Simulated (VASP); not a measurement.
# SiRu in VASP: settings compared

The runs below take SiRu through single point, with PBE, r2SCAN, r2SCAN+D4.

Everything below comes from runs of VASP 6.6.1. Logs are shortened: lines on timing, memory, paths and dates and some standing lists are left out, and cuts for length are marked.

### 1 The cell of the first run

The structure is cubic, space group Pm-3m (No. 221). Conventional cell: a = 2.937 Å, b = 2.937 Å, c = 2.937 Å, α = 90.00°, β = 90.00°, γ = 90.00°. Si (site symmetry m-3m) has 8 Ru at 2.54 Å and 6 Si at 2.94 Å within 3.4 Å. Ru (site symmetry m-3m) has 8 Si at 2.54 Å and 6 Ru at 2.94 Å within 3.4 Å.

### 2 Single point, PBE

INCAR

```
SYSTEM = SiRu
  PREC = Accurate
  ENCUT = 500
  EDIFF = 1E-6
  ISMEAR = 0
  SIGMA = 0.2
  LREAL = .FALSE.
  LASPH = .TRUE.
  NELM = 120
  ALGO = Normal
  ISIF = 2
  LWAVE = .FALSE.
  LCHARG = .FALSE.
  GGA = PE
  NBANDS = 46
  GGA_COMPAT = .FALSE.
```

KPOINTS

```
Automatic mesh
0
G
  8 4 4
  0 0 0
```

POSCAR

```
SiRu
1.0
    0.0000000000     -2.9365202287      0.0000000000
   -5.8730404574      0.0000000000      0.0000000000
    0.0000000000      0.0000000000     -5.8730404574
Si Ru
4 4
Direct
    0.5000000000      0.7500000000      0.7500000000
    0.5000000000      0.7500000000      0.2500000000
    0.5000000000      0.2500000000      0.7500000000
    0.5000000000      0.2500000000      0.2500000000
    1.0000000000      1.0000000000      1.0000000000
    1.0000000000      1.0000000000      0.5000000000
    1.0000000000      0.5000000000      1.0000000000
    1.0000000000      0.5000000000      0.5000000000
```

Potentials or basis: VASP PAW PBE potentials, release 64 (Si, Ru_pv).

Started as:

```console
cat potpaw_PBE.64/Si/POTCAR potpaw_PBE.64/Ru_pv/POTCAR > POTCAR
mpirun -np 1 vasp_std > vasp.out
```

OUTCAR:

```text
SYSTEM = SiRu
   PREC = Accurate
   ENCUT = 500
   EDIFF = 1E-6
   ISMEAR = 0
   LREAL = .FALSE.
   LASPH = .TRUE.
   NELM = 120
   ISIF = 2
   GGA = PE

 ion  position               nearest neighbor table
   1  0.500  0.750  0.750-   5 2.54   6 2.54   7 2.54   8 2.54   5 2.54   6 2.54   7 2.54   8 2.54
                             2 2.94   3 2.94   2 2.94   3 2.94
   2  0.500  0.750  0.250-   5 2.54   6 2.54   7 2.54   8 2.54   5 2.54   6 2.54   7 2.54   8 2.54
                             1 2.94   4 2.94   1 2.94   4 2.94
   3  0.500  0.250  0.750-   5 2.54   6 2.54   7 2.54   8 2.54   5 2.54   6 2.54   7 2.54   8 2.54
                             1 2.94   4 2.94   4 2.94   1 2.94
   4  0.500  0.250  0.250-   5 2.54   6 2.54   7 2.54   8 2.54   5 2.54   6 2.54   7 2.54   8 2.54
                             2 2.94   3 2.94   3 2.94   2 2.94
   5  0.000  0.000  0.000-   1 2.54   2 2.54   3 2.54   4 2.54   1 2.54   2 2.54   3 2.54   4 2.54
                             6 2.94   7 2.94   6 2.94   7 2.94
   6  0.000  0.000  0.500-   1 2.54   2 2.54   3 2.54   4 2.54   1 2.54   2 2.54   3 2.54   4 2.54
                             5 2.94   8 2.94   5 2.94   8 2.94
   7  0.000  0.500  0.000-   1 2.54   2 2.54   3 2.54   4 2.54   1 2.54   2 2.54   3 2.54   4 2.54
                             5 2.94   8 2.94   8 2.94   5 2.94
   8  0.000  0.500  0.500-   1 2.54   2 2.54   3 2.54   4 2.54   1 2.54   2 2.54   3 2.54   4 2.54
                             6 2.94   7 2.94   7 2.94   6 2.94

  LATTYP: Found a simple tetragonal cell.
 ALAT       =     5.8730404574
 C/A-ratio  =     0.5000000000

  Lattice vectors:

 A1 = (  -5.8730404574,   0.0000000000,   0.0000000000)
 A2 = (   0.0000000000,   0.0000000000,  -5.8730404574)
 A3 = (   0.0000000000,  -2.9365202287,   0.0000000000)

Analysis of symmetry for initial positions (statically):
=====================================================================
 Subroutine PRICEL returns following result:

  LATTYP: Found a simple cubic cell.
 ALAT       =     2.9365202287

  Lattice vectors:

 A1 = (   0.0000000000,  -2.9365202287,   0.0000000000)
 A2 = (  -2.9365202287,   0.0000000000,   0.0000000000)
 A3 = (   0.0000000000,   0.0000000000,  -2.9365202287)

   4 primitive cells build up your supercell.

 Routine SETGRP: Setting up the symmetry group for a
 simple tetragonal supercell.

 Subroutine GETGRP returns: Found 16 space group operations
 (whereof 16 operations were pure point group operations)
 out of a pool of 16 trial point group operations.

The static configuration has the point symmetry D_4h.

Analysis of symmetry for dynamics (positions and initial velocities):
=====================================================================
 Subroutine PRICEL returns following result:

  LATTYP: Found a simple cubic cell.
 ALAT       =     2.9365202287

  Lattice vectors:

 A1 = (   0.0000000000,  -2.9365202287,   0.0000000000)
 A2 = (  -2.9365202287,   0.0000000000,   0.0000000000)
 A3 = (   0.0000000000,   0.0000000000,  -2.9365202287)

   4 primitive cells build up your supercell.

 Routine SETGRP: Setting up the symmetry group for a
 simple tetragonal supercell.

 Subroutine GETGRP returns: Found 16 space group operations
 (whereof 16 operations were pure point group operations)
 out of a pool of 16 trial point group operations.

The dynamic configuration has the point symmetry D_4h.

 Subroutine INISYM returns: Found 16 space group operations
 (whereof 16 operations are pure point group operations),
 and found     4 'primitive' translations

----------------------------------------------------------------------------------------

                                     Primitive cell

  volume of cell :      25.3221

  direct lattice vectors                    reciprocal lattice vectors
     0.000000000 -2.936520229  0.000000000     0.000000000 -0.340539115  0.000000000
    -2.936520229  0.000000000  0.000000000    -0.340539115  0.000000000  0.000000000
     0.000000000  0.000000000 -2.936520229     0.000000000  0.000000000 -0.340539115

  length of vectors
     2.936520229  2.936520229  2.936520229     0.340539115  0.340539115  0.340539115

  position of ions in fractional coordinates (direct lattice)
     0.500000000  0.500000000  0.500000000
     0.000000000  0.000000000  0.000000000

  ion indices of the primitive-cell ions
   primitive index   ion index
                 1           1
                 2           5

----------------------------------------------------------------------------------------

 KPOINTS: Automatic mesh

Automatic generation of k-mesh.
 Grid dimensions read from file:
 generate k-points for:    8    4    4

 Generating k-lattice:

  Cartesian coordinates                     Fractional coordinates (reciprocal lattice)
     0.000000000 -0.042567389  0.000000000     0.125000000  0.000000000  0.000000000
    -0.042567389  0.000000000  0.000000000     0.000000000  0.250000000  0.000000000
[... 68 lines left out ...]
   GGA     = PE    functional components
   LHFCALC =     F    Hartree Fock is set to
   AEXX    =    0.0000 exact exchange contribution
   IVDW    =     0    specifies the selected vdW correction
   LEPSILON=     F    determine dielectric tensor
   LRPA    =     F    only Hartree local field effects (RPA)
 non-spin polarized calculation
 Gauss-broadening in eV      SIGMA  =   0.20
  energy-cutoff  :      500.00
  volume of cell :      101.29
 maximum number of plane-waves:      2640
 NGX is ok and might be reduce to    24
   NGX = 11   NGY = 21   NGZ = 21

 number of electron      72.0000006 magnetization

 Free energy of the ion-electron system (eV)
  ---------------------------------------------------
  ext. energy  EPLUGINS =         0.00000000
  ---------------------------------------------------
  free energy    TOTEN  =       -63.67169842 eV

  energy without entropy =      -63.65312368  energy(sigma->0) =      -63.66241105

 E-fermi :  13.2581     XC(G=0): -13.1377

 val. band max:       12.9457543595   @ k =   0.2500   0.2500   0.0000
 cond. band min:      13.2912629518   @ k =   0.2500   0.0000   0.0000
 fundamental gap:      0.3455085923
 Fermi energy:        13.2580793276

 k-point     1 :       0.0000    0.0000    0.0000
  band No.  band energies     occupation
      1     -30.0044      2.00000
      2     -30.0044      2.00000
      3     -29.9688      2.00000
      4     -29.9688      2.00000
      5     -29.7446      2.00000
      6     -29.7446      2.00000
[... 38 lines left out ...]
     45      18.5801      0.00000
     46      18.5801      0.00000

 k-point     2 :       0.1250    0.0000    0.0000
  band No.  band energies     occupation
      1     -29.9992      2.00000
      2     -29.9992      2.00000
      3     -29.9643      2.00000
      4     -29.9643      2.00000
      5     -29.7832      2.00000
      6     -29.7581      2.00000
[... 38 lines left out ...]
     45      18.5641      0.00000
     46      18.5641      0.00000

 k-point     3 :       0.2500    0.0000    0.0000
  band No.  band energies     occupation
      1     -29.9866      2.00000
      2     -29.9866      2.00000
      3     -29.9533      2.00000
      4     -29.9533      2.00000
      5     -29.8756      2.00000
      6     -29.8461      2.00000
[... 38 lines left out ...]
     45      18.0567      0.00000
     46      18.0567      0.00000

 k-point     4 :       0.3750    0.0000    0.0000
  band No.  band energies     occupation
      1     -29.9741      2.00000
      2     -29.9741      2.00000
      3     -29.9669      2.00000
      4     -29.9423      2.00000
      5     -29.9423      2.00000
      6     -29.9331      2.00000
[... 920 lines left out ...]
     45      17.3731      0.00000
     46      17.3731      0.00000

 k-point    23 :       0.2500    0.5000    0.2500
  band No.  band energies     occupation
      1     -29.9342      2.00000
      2     -29.9342      2.00000
      3     -29.8602      2.00000
      4     -29.8602      2.00000
      5     -29.8534      2.00000
      6     -29.8534      2.00000
[... 38 lines left out ...]
     45      17.9872      0.00000
     46      17.9873      0.00000

 k-point    24 :       0.3750    0.5000    0.2500
  band No.  band energies     occupation
      1     -29.9454      2.00000
      2     -29.9454      2.00000
      3     -29.9244      2.00000
      4     -29.9244      2.00000
      5     -29.9214      2.00000
      6     -29.9214      2.00000
[... 38 lines left out ...]
     45      17.9077      0.00000
     46      17.9077      0.00000

 [... further k-points ...]

------------------------ aborting loop because EDIFF is reached ----------------------------------------

  FORCE on cell =-STRESS in cart. coord.  units (eV):
  Direction    XX          YY          ZZ          XY          YZ          ZX
  --------------------------------------------------------------------------------------
  -------------------------------------------------------------------------------------
  Total       -0.3540576     -0.3539727     -0.3540576      0.0000000     -0.0000000      0.0000000
  in kB       -5.6004842     -5.5991407     -5.6004842      0.0000000     -0.0000000      0.0000000
  external PRESSURE =      -5.6000364 kB  Pullay stress =       0.0000000 kB

 VOLUME and BASIS-vectors are now :
 -----------------------------------------------------------------------------
  energy-cutoff  :      500.00
  volume of cell :      101.29
      direct lattice vectors                 reciprocal lattice vectors
     0.000000000 -2.936520229  0.000000000     0.000000000 -0.340539115  0.000000000
    -5.873040457  0.000000000  0.000000000    -0.170269558  0.000000000  0.000000000
     0.000000000  0.000000000 -5.873040457     0.000000000  0.000000000 -0.170269558

 POSITION                                       TOTAL-FORCE (eV/Angst)
 -----------------------------------------------------------------------------------
     -4.40478     -1.46826     -4.40478        -0.000000     -0.000000      0.000000
     -4.40478     -1.46826     -1.46826        -0.000000     -0.000000     -0.000000
     -1.46826     -1.46826     -4.40478        -0.000000     -0.000000      0.000000
     -1.46826     -1.46826     -1.46826         0.000000     -0.000000      0.000000
      0.00000      0.00000      0.00000        -0.000000      0.000000     -0.000000
      0.00000      0.00000     -2.93652        -0.000000     -0.000000     -0.000000
     -2.93652      0.00000      0.00000         0.000000     -0.000000     -0.000000
     -2.93652      0.00000     -2.93652         0.000000      0.000000     -0.000000
 -----------------------------------------------------------------------------------
    total drift:                               -0.000000     -0.000000     -0.000000

  FREE ENERGIE OF THE ION-ELECTRON SYSTEM (eV)
  ---------------------------------------------------
  free  energy   TOTEN  =       -63.6716984182 eV

  energy  without entropy=      -63.6531236778  energy(sigma->0) =      -63.66241105
```

It took 3.1 min on 1 thread of Intel Xeon 8259CL, shared host; peak memory 0.28 GiB.

Results:

| Quantity | Value |
| --- | --- |
| Free energy | -63.6717 eV |
| Pressure | -0.6 GPa |
| Band gap on the k mesh | zero (bands 36 and 37 overlap by 1.27 eV) |

### 3 Single point, r2SCAN

POSCAR

```
SiRu
1.0
    2.9365202287      0.0000000000      0.0000000000
    0.0000000000      2.9365202287      0.0000000000
    0.0000000000      0.0000000000      2.9365202287
Si Ru
1 1
Direct
    0.5000000000      0.5000000000      0.5000000000
    0.0000000000      0.0000000000      0.0000000000
```

INCAR.step1

```
SYSTEM = SiRu
ALGO = Normal ; EDIFF = 1E-5
ENCUT = 550 ; GGA = PE
GGA_COMPAT = .False. ; ISMEAR = 0
LASPH = .True. ; LCHARG = .False.
LREAL = .False. ; LWAVE = .True.
NBANDS = 16 ; NELM = 120
PREC = Accurate ; SIGMA = 0.1
```

INCAR.step2

```
SYSTEM = SiRu
ALGO = Normal ; EDIFF = 1E-6
ENCUT = 550 ; GGA_COMPAT = .False.
ISIF = 2 ; ISMEAR = 0
ISTART = 1 ; LASPH = .True.
LCHARG = .False. ; LMIXTAU = .True.
LREAL = .False. ; LWAVE = .False.
METAGGA = R2SCAN ; NBANDS = 16
NELM = 120 ; PREC = Accurate
SIGMA = 0.1
```

KPOINTS

```
k-points
0
Gamma
  18 18 18
  0 0 0
```

Potentials or basis: VASP PAW PBE potentials, release 64 (Si, Ru_pv).

Started as:

```console
cat potpaw_PBE.64/Si/POTCAR potpaw_PBE.64/Ru_pv/POTCAR > POTCAR
cp INCAR.step1 INCAR
mpirun -np 1 vasp_std > vasp.out
cp INCAR.step2 INCAR
mpirun -np 1 vasp_std > vasp.out
```

It took 4.6 min on 1 thread of Intel Xeon 8259CL, shared host; peak memory 0.22 GiB.

It converged, with:

| Quantity | Value |
| --- | --- |
| Free energy | -35.4783 eV |
| Pressure | -5.4 GPa |
| Band gap on the k mesh | zero (bands 9 and 10 overlap by 1.18 eV) |

Levels at points of the mesh, in eV from the Fermi level:
```tsv
k point	band 6	band 7	band 8	band 9	band 10	band 11	band 12	band 13
(0.00, 0.00, 0.00)	-5.36	-1.15	-1.15	-1.15	2.61	2.61	2.61	9.02
(0.50, 0.00, 0.00)	-4.32	-3.63	-3.63	-0.81	1.09	5.51	9.07	9.09
(0.50, 0.50, 0.00)	-4.67	-4.67	-2.76	-2.76	0.59	3.27	4.45	6.16
(0.50, 0.50, 0.50)	-7.57	-3.31	0.70	0.70	2.72	2.72	2.72	6.38
```

Caveat: the cell stands under tension; the PAW data sets were made with another functional, which shifts forces and pressure a little.

### 4 Single point, r2SCAN+D4

POSCAR is that of step 3.

INCAR.step1

```
SYSTEM = SiRu
PREC = Accurate
ENCUT = 550
ISMEAR = 0
SIGMA = 0.1
LREAL = .False.
LASPH = .True.
NELM = 120
NBANDS = 16
GGA = PE
ALGO = Normal
EDIFF = 1E-5
LWAVE = .True.
LCHARG = .False.
GGA_COMPAT = .False.
```

INCAR.step2

```
SYSTEM = SiRu
PREC = Accurate
ENCUT = 550
EDIFF = 1E-6
ISMEAR = 0
SIGMA = 0.1
LREAL = .False.
LASPH = .True.
NELM = 120
ALGO = Normal
ISIF = 2
LWAVE = .False.
LCHARG = .False.
METAGGA = R2SCAN
LMIXTAU = .True.
IVDW = 13
VDW_S6 = 1.0
VDW_S8 = 0.6018749
VDW_A1 = 0.51559235
VDW_A2 = 5.77342911
NBANDS = 16
ISTART = 1
GGA_COMPAT = .False.
```

KPOINTS

```
Automatic mesh
0
Gamma
  18 18 18
  0 0 0
```

Started as:

```console
cat potpaw_PBE.64/Si/POTCAR potpaw_PBE.64/Ru_pv/POTCAR > POTCAR
cp INCAR.step1 INCAR
mpirun -np 1 vasp_std > vasp.out
cp INCAR.step2 INCAR
mpirun -np 1 vasp_std > vasp.out
```

It took 4.4 min on 1 thread of Intel Xeon 8259CL, shared host; peak memory 0.22 GiB.

It converged, with:

* Free energy: -35.8496 eV
* Pressure: -7.4 GPa
* Band gap on the k mesh: zero (bands 9 and 10 overlap by 1.18 eV)
* Dispersion energy per atom: -0.186 eV

Levels at points of the mesh, in eV from the Fermi level:
```tsv
k point	band 6	band 7	band 8	band 9	band 10	band 11	band 12	band 13
(0.00, 0.00, 0.00)	-5.36	-1.15	-1.15	-1.15	2.61	2.61	2.61	9.02
(0.50, 0.00, 0.00)	-4.32	-3.63	-3.63	-0.81	1.09	5.51	9.07	9.09
(0.50, 0.50, 0.00)	-4.67	-4.67	-2.76	-2.76	0.59	3.27	4.45	6.16
(0.50, 0.50, 0.50)	-7.57	-3.31	0.70	0.70	2.72	2.72	2.72	6.38
```

Caveat: the cell stands under tension; the PAW data sets were made with another functional, which shifts forces and pressure a little.

### 5 Single point, PBE

This run uses another cell than the first one, of 12.63 Å³/atom.

INCAR

```
SYSTEM = SiRu
ALGO = Normal
EDIFF = 1E-6
ENCUT = 500
GGA = PE
GGA_COMPAT = .False.
ISIF = 2
ISMEAR = 0
LASPH = .True.
LCHARG = .False.
LREAL = .False.
LWAVE = .False.
NBANDS = 46
NELM = 120
PREC = Accurate
SIGMA = 0.2
```

KPOINTS

```
k-points
0
Gamma
  8 4 4
  0 0 0
```

POSCAR

```
SiRu
1.0
    0.0003392910     -2.9343911409     -0.0003175674
   -5.8687415755      0.0006622610      0.0001913524
    0.0001977416     -0.0006231913     -5.8687397093
Si Ru
4 4
Direct
    0.4999984566      0.7500052062      0.7499986922
    0.5000040564      0.7499965559      0.2500017408
    0.4999962262      0.2500030791      0.7500011625
    0.4999983402      0.2500009934      0.2499977125
    0.9998535304      0.9999724307      1.0000236598
    0.9999888774      1.0000232866      0.5000224323
    1.0000093797      0.4999745479      0.9999775981
    1.0001511333      0.5000239001      0.4999770020
```

Started as:

```console
cat potpaw_PBE.64/Si/POTCAR potpaw_PBE.64/Ru_pv/POTCAR > POTCAR
mpirun -np 1 vasp_std > vasp.out
```

Run time: 7.7 min. Hardware: 1 thread of Intel Xeon 8259CL, shared host; peak memory 0.36 GiB.

The run converged. Its results:

```yaml
Free_energy: -63.6720 eV
Pressure: 0.0 GPa
Band_gap_on_the_k_mesh: zero (bands 36 and 37 overlap by 1.27 eV)
```

Levels at points of the mesh, in eV from the Fermi level:
```
           k point  band 33  band 34  band 35  band 36  band 37  band 38  band 39  band 40
(0.00, 0.00, 0.00)    -1.05    -1.05    -0.73    -0.73     0.49     0.97     0.97     2.42
(0.50, 0.00, 0.00)    -2.59    -0.73     0.49     0.49     0.59     0.59     0.97     2.62
(0.00, 0.50, 0.00)    -1.78    -1.78    -0.89    -0.89     0.46     0.46     0.77     0.77
(0.00, 0.00, 0.50)    -1.78    -1.78    -0.89    -0.89     0.46     0.46     0.77     0.77
(0.50, 0.50, 0.00)    -0.42    -0.42     0.03     0.03     0.03     0.03     0.54     0.54
(0.50, 0.00, 0.50)    -0.42    -0.42     0.03     0.03     0.03     0.03     0.54     0.54
(0.00, 0.50, 0.50)    -1.87    -1.87    -1.87    -1.87     1.09     1.09     1.09     1.09
(0.50, 0.50, 0.50)    -1.16    -1.16    -1.16    -1.16     1.13     1.13     1.13     1.13
```

### 6 The runs side by side

```tsv
level	cell	k mesh	cutoff (eV)	smearing	gap on the mesh (eV)	pressure (GPa)
PBE	a = 2.937, b = 5.873, c = 5.873 Å, 8 atoms, atomic positions A	8 × 4 × 4	500	gaussian 0.2 eV	none	-0.6
r2SCAN	a = 2.937 Å, 2 atoms, atomic positions B	18 × 18 × 18	550	gaussian 0.1 eV	none	-5.4
r2SCAN+D4	a = 2.937 Å, 2 atoms, atomic positions B	18 × 18 × 18	550	gaussian 0.1 eV	none	-7.4
PBE	a = 2.934, b = 5.869, c = 5.869 Å, 8 atoms, atomic positions A	8 × 4 × 4	500	gaussian 0.2 eV	none	0.0
```

Alike in all rows: task single point; potentials or basis VASP PAW PBE potentials, release 64 (Si, Ru_pv); no spin polarisation.

Caveats: the cell stands under tension (at least some runs); the PAW data sets were made with another functional, which shifts forces and pressure a little (at least some runs).

Absolute energies hang on the potentials; compare differences alone.

The gap in the log of VASP goes by the Fermi energy; the results here count the filled bands.